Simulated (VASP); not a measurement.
# Sb2Pt (Fm-3m) in VASP: single point with PBE

Aim: the single point of Sb2Pt with PBE.

All numbers are computed with VASP 6.6.1; they aren't measurements. Logs are shortened: lines on timing, memory, paths and dates and some standing lists are left out, and cuts for length are marked.

## (1) The cell of the first run

It takes space group Fm-3m (No. 225, cubic). Conventional cell: a = 6.414 Å, b = 6.414 Å, c = 6.414 Å, α = 90.00°, β = 90.00°, γ = 90.00°. Sb (site symmetry -43m) has 4 Pt at 2.78 Å and 6 Sb at 3.21 Å within 3.7 Å. Within 3.7 Å of Pt (site symmetry m-3m) lie 8 Sb at 2.78 Å.

## (2) Single point, PBE

The input, INCAR:

```
SYSTEM = Sb2Pt
  PREC = Accurate
  ENCUT = 500
  EDIFF = 1E-6
  ISMEAR = 0
  SIGMA = 0.1
  LREAL = .FALSE.
  LASPH = .TRUE.
  NELM = 120
  ALGO = Normal
  ISIF = 2
  LWAVE = .FALSE.
  LCHARG = .TRUE.
  GGA = PE
  LELF = .TRUE.
  LVHAR = .TRUE.
  NBANDS = 17
  GGA_COMPAT = .FALSE.
```

The input, KPOINTS:

```
regular mesh
0
G
  6 6 6
  0 0 0
```

The input, POSCAR:

```
Sb2Pt
1.0
    0.0000000000      3.2069532881      3.2069532881
    3.2069532881      0.0000000000      3.2069532881
    3.2069532881      3.2069532881      0.0000000000
Sb Pt
2 1
Direct
    0.2500000000      0.2500000000      0.2500000000
    0.7500000000      0.7500000000      0.7500000000
    0.0000000000      0.0000000000      0.0000000000
```

Potentials or basis: VASP PAW PBE potentials, release 64 (Sb, Pt).

On the command line:

```sh
cat potpaw_PBE.64/Sb/POTCAR potpaw_PBE.64/Pt/POTCAR > POTCAR
mpirun -np 1 vasp_std > vasp.out
```

OUTCAR:

```text
SYSTEM = Sb2Pt
   PREC = Accurate
   ENCUT = 500
   EDIFF = 1E-6
   ISMEAR = 0
   LREAL = .FALSE.
   LASPH = .TRUE.
   NELM = 120
   ISIF = 2
   GGA = PE

 ion  position               nearest neighbor table
   1  0.250  0.250  0.250-   3 2.78   3 2.78   3 2.78   3 2.78   2 3.21   2 3.21   2 3.21   2 3.21
                             2 3.21   2 3.21
   2  0.750  0.750  0.750-   3 2.78   3 2.78   3 2.78   3 2.78   1 3.21   1 3.21   1 3.21   1 3.21
                             1 3.21   1 3.21
   3  0.000  0.000  0.000-   1 2.78   2 2.78   2 2.78   2 2.78   2 2.78   1 2.78   1 2.78   1 2.78

  LATTYP: Found a face centered cubic cell.
 ALAT       =     6.4139065762

  Lattice vectors:

 A1 = (   0.0000000000,   3.2069532881,   3.2069532881)
 A2 = (   3.2069532881,   0.0000000000,   3.2069532881)
 A3 = (   3.2069532881,   3.2069532881,   0.0000000000)

Analysis of symmetry for initial positions (statically):
=====================================================================
 Subroutine PRICEL returns:
 Original cell was already a primitive cell.

 Routine SETGRP: Setting up the symmetry group for a
 face centered cubic supercell.

 Subroutine GETGRP returns: Found 48 space group operations
 (whereof 48 operations were pure point group operations)
 out of a pool of 48 trial point group operations.

The static configuration has the point symmetry O_h .

Analysis of symmetry for dynamics (positions and initial velocities):
=====================================================================
 Subroutine PRICEL returns:
 Original cell was already a primitive cell.

 Routine SETGRP: Setting up the symmetry group for a
 face centered cubic supercell.

 Subroutine GETGRP returns: Found 48 space group operations
 (whereof 48 operations were pure point group operations)
 out of a pool of 48 trial point group operations.

The dynamic configuration has the point symmetry O_h .

 Subroutine INISYM returns: Found 48 space group operations
 (whereof 48 operations are pure point group operations),
 and found     1 'primitive' translations

----------------------------------------------------------------------------------------

                                     Primitive cell

  volume of cell :      65.9641

  direct lattice vectors                    reciprocal lattice vectors
     0.000000000  3.206953288  3.206953288    -0.155911220  0.155911220  0.155911220
     3.206953288  0.000000000  3.206953288     0.155911220 -0.155911220  0.155911220
     3.206953288  3.206953288  0.000000000     0.155911220  0.155911220 -0.155911220

  length of vectors
     4.535316834  4.535316834  4.535316834     0.270046155  0.270046155  0.270046155

  position of ions in fractional coordinates (direct lattice)
     0.250000000  0.250000000  0.250000000
     0.750000000  0.750000000  0.750000000
     0.000000000  0.000000000  0.000000000

  ion indices of the primitive-cell ions
   primitive index   ion index
                 1           1
                 2           2
                 3           3

----------------------------------------------------------------------------------------

 KPOINTS: regular mesh

Automatic generation of k-mesh.
 Grid dimensions read from file:
 generate k-points for:    6    6    6

 Generating k-lattice:

  Cartesian coordinates                     Fractional coordinates (reciprocal lattice)
    -0.025985203  0.025985203  0.025985203     0.166666667  0.000000000  0.000000000
     0.025985203 -0.025985203  0.025985203     0.000000000  0.166666667  0.000000000
     0.025985203  0.025985203 -0.025985203     0.000000000  0.000000000  0.166666667

  Length of vectors
     0.045007692  0.045007692  0.045007692

  Shift w.r.t. Gamma in fractional coordinates (k-lattice)
     0.000000000  0.000000000  0.000000000

 Subroutine IBZKPT returns following result:
 ===========================================

 Found     16 irreducible k-points:

 Following reciprocal coordinates:
            Coordinates               Weight
  0.000000  0.000000  0.000000      1.000000
  0.166667  0.000000  0.000000      8.000000
  0.333333  0.000000  0.000000      8.000000
  0.500000  0.000000  0.000000      4.000000
  0.166667  0.166667  0.000000      6.000000
  0.333333  0.166667  0.000000     24.000000
[... 8 lines left out ...]
 -0.333333  0.333333  0.166667     24.000000
 -0.333333  0.500000  0.166667     12.000000
   k-points           NKPTS =     16   k-points in BZ     NKDIM =     16   number of bands    NBANDS=     17
   number of dos      NEDOS =    301   number of ions     NIONS =      3
   total plane-waves  NPLWV =  46656
   dimension x,y,z NGX =    36 NGY =   36 NGZ =   36
   dimension x,y,z NGXF=    72 NGYF=   72 NGZF=   72
   ions per type =               2   1
   NGX,Y,Z   is equivalent  to a cutoff of  13.20, 13.20, 13.20 a.u.
   NGXF,Y,Z  is equivalent  to a cutoff of  26.39, 26.39, 26.39 a.u.
 SYSTEM =  Sb2Pt
   PREC   = accura    normal or accurate (medium, high low for compatibility)
   ISTART =      0    job   : 0-new  1-cont  2-samecut
   ICHARG =      2    charge: 1-file 2-atom 10-const
   ISPIN  =      1    spin polarized calculation?
   LNONCOLLINEAR =      F non collinear calculations
   LSORBIT =      F    spin-orbit coupling
   LASPH  =      T    aspherical Exc in radial PAW
   ENCUT  =  500.0 eV  36.75 Ry    6.06 a.u.   8.27  8.27  8.27*2*pi/ulx,y,z
   NELM   =    120;   NELMIN=  2; NELMDL= -5     # of ELM steps
   EDIFF  = 0.1E-05   stopping-criterion for ELM
   LREAL  =      F    real-space projection
   EDIFFG = 0.1E-04   stopping-criterion for IOM
   NSW    =      0    number of steps for IOM
   IBRION =     -1    ionic relax: 0-MD 1-quasi-New 2-CG
   NFREE  =      0    steps in history (QN), initial steepest desc. (CG)
   ISIF   =      2    stress and relaxation
   ISYM   =      2    0-nonsym 1-usesym 2-fastsym
   POTIM  = 0.5000    time-step for ionic-motion
   TEBEG  =    0.0;   TEEND  =   0.0 temperature during run
   PSTRESS=    0.0 pullay stress
   NELECT =      20.0000    total number of electrons
   NUPDOWN=      -1.0000    fix difference up-down
   EMIN   =  10.00;   EMAX   =-10.00  energy-range for DOS
   EFERMI =   0.00;   METHOD = LEGACY
   ISMEAR =     0;   SIGMA  =   0.10  broadening in eV -4-tet -1-fermi 0-gaus
   EFERMI_NEDOS =   21; number of points for ismear=-14 and -15
   IALGO  =     38    algorithm
   IMIX   =      4    mixing-type and parameters
     AMIX     =   0.40;   BMIX     =  1.00
     AMIX_MAG =   1.60;   BMIX_MAG =  1.00
  volume/ion in A,a.u.               =      21.99       148.38
  Fermi-wavevector in a.u.,A,eV,Ry     =   1.099805  2.078329 16.457201  1.209570
  Thomas-Fermi vector in A             =   2.236205
   LORBIT       =      0    0 simple, 1 ext, 2 COOP (PROOUT), +10 PAW based schemes
   GGA     = PE    functional components
   LHFCALC =     F    Hartree Fock is set to
   AEXX    =    0.0000 exact exchange contribution
   IVDW    =     0    specifies the selected vdW correction
   LEPSILON=     F    determine dielectric tensor
   LRPA    =     F    only Hartree local field effects (RPA)
 non-spin polarized calculation
 Gauss-broadening in eV      SIGMA  =   0.10
  energy-cutoff  :      500.00
  volume of cell :       65.96
 maximum number of plane-waves:      1694
 NGX is ok and might be reduce to    36
   NGX = 17   NGY = 17   NGZ = 17

 number of electron      20.0000001 magnetization

 Free energy of the ion-electron system (eV)
  ---------------------------------------------------
  ext. energy  EPLUGINS =         0.00000000
  ---------------------------------------------------
  free energy    TOTEN  =       -14.94522015 eV

  energy without entropy =      -14.93292526  energy(sigma->0) =      -14.93907270

 E-fermi :  10.1245     XC(G=0): -10.9749

 val. band max:       10.0890591187   @ k =  -0.3333   0.3333   0.1667
 cond. band min:      10.1727740701   @ k =  -0.3333   0.1667   0.0000
 fundamental gap:      0.0837149514
 Fermi energy:        10.1244685509

 k-point     1 :       0.0000    0.0000    0.0000
  band No.  band energies     occupation
      1      -3.4744      2.00000
      2       3.9384      2.00000
      3       3.9384      2.00000
      4       3.9384      2.00000
      5       3.9444      2.00000
      6       6.0868      2.00000
[... 9 lines left out ...]
     16      12.9568      0.00000
     17      13.6527      0.00000

 k-point     2 :       0.1667    0.0000    0.0000
  band No.  band energies     occupation
      1      -3.1649      2.00000
      2       2.1833      2.00000
      3       4.0890      2.00000
      4       4.0890      2.00000
      5       5.8615      2.00000
      6       5.9985      2.00000
[... 9 lines left out ...]
     16      13.8688      0.00000
     17      16.4841      0.00000

 k-point     3 :       0.3333    0.0000    0.0000
  band No.  band energies     occupation
      1      -2.2887      2.00000
      2       0.6368      2.00000
      3       4.3936      2.00000
      4       4.3936      2.00000
      5       5.9774      2.00000
      6       5.9774      2.00000
[... 9 lines left out ...]
     16      15.6351      0.00000
     17      19.2493      0.00000

 k-point     4 :       0.5000    0.0000    0.0000
  band No.  band energies     occupation
      1      -1.2879      2.00000
      2      -0.5367      2.00000
      3       4.5232      2.00000
      4       4.5232      2.00000
      5       5.2660      2.00000
      6       6.1648      2.00000
[... 9 lines left out ...]
     16      16.9469      0.00000
     17      16.9469      0.00000
[... 183 lines left out ...]
      1      -1.5550      2.00000
      2       0.4109      2.00000
      3       4.0392      2.00000
      4       4.1312      2.00000
      5       4.8797      2.00000
      6       5.7095      2.00000
[... 9 lines left out ...]
     16      17.6303      0.00000
     17      18.3401      0.00000

 k-point    15 :      -0.3333    0.3333    0.1667
  band No.  band energies     occupation
      1      -0.6059      2.00000
      2      -0.3347      2.00000
      3       3.4438      2.00000
      4       3.8617      2.00000
      5       5.1456      2.00000
      6       5.7771      2.00000
[... 9 lines left out ...]
     16      18.5962      0.00000
     17      19.1581      0.00000

 k-point    16 :      -0.3333    0.5000    0.1667
  band No.  band energies     occupation
      1      -0.5469      2.00000
      2       0.0826      2.00000
      3       2.5489      2.00000
      4       4.0476      2.00000
      5       5.5522      2.00000
      6       5.6835      2.00000
[... 9 lines left out ...]
     16      18.0467      0.00000
     17      18.9709      0.00000

------------------------ aborting loop because EDIFF is reached ----------------------------------------

  FORCE on cell =-STRESS in cart. coord.  units (eV):
  Direction    XX          YY          ZZ          XY          YZ          ZX
  --------------------------------------------------------------------------------------
  -------------------------------------------------------------------------------------
  Total        5.3367992      5.3367992      5.3367992      0.0000000     -0.0000000      0.0000000
  in kB      129.6234403    129.6234403    129.6234403      0.0000000     -0.0000000      0.0000000
  external PRESSURE =     129.6234403 kB  Pullay stress =       0.0000000 kB

 VOLUME and BASIS-vectors are now :
 -----------------------------------------------------------------------------
  energy-cutoff  :      500.00
  volume of cell :       65.96
      direct lattice vectors                 reciprocal lattice vectors
     0.000000000  3.206953288  3.206953288    -0.155911220  0.155911220  0.155911220
     3.206953288  0.000000000  3.206953288     0.155911220 -0.155911220  0.155911220
     3.206953288  3.206953288  0.000000000     0.155911220  0.155911220 -0.155911220

 POSITION                                       TOTAL-FORCE (eV/Angst)
 -----------------------------------------------------------------------------------
      1.60348      1.60348      1.60348         0.000000      0.000000      0.000000
      4.81043      4.81043      4.81043        -0.000000     -0.000000     -0.000000
      0.00000      0.00000      0.00000        -0.000000      0.000000      0.000000
 -----------------------------------------------------------------------------------
    total drift:                               -0.000000      0.000000      0.000000

  FREE ENERGIE OF THE ION-ELECTRON SYSTEM (eV)
  ---------------------------------------------------
  free  energy   TOTEN  =       -14.9452201472 eV

  energy  without entropy=      -14.9329252567  energy(sigma->0) =      -14.93907270
```

Wall time 35 s (1 thread of Intel Xeon 8259CL, shared host); peak memory 0.2 GiB.

Results:

- Free energy: -14.9452 eV
- Pressure: 13.0 GPa
- Band gap on the k mesh: zero (bands 10 and 11 overlap by 1.76 eV)

Caveat: the cell stands under pressure; spin-orbit coupling is left out, which moves the levels of the heavy elements.

The gap in the log of VASP goes by the Fermi energy; the results here count the filled bands.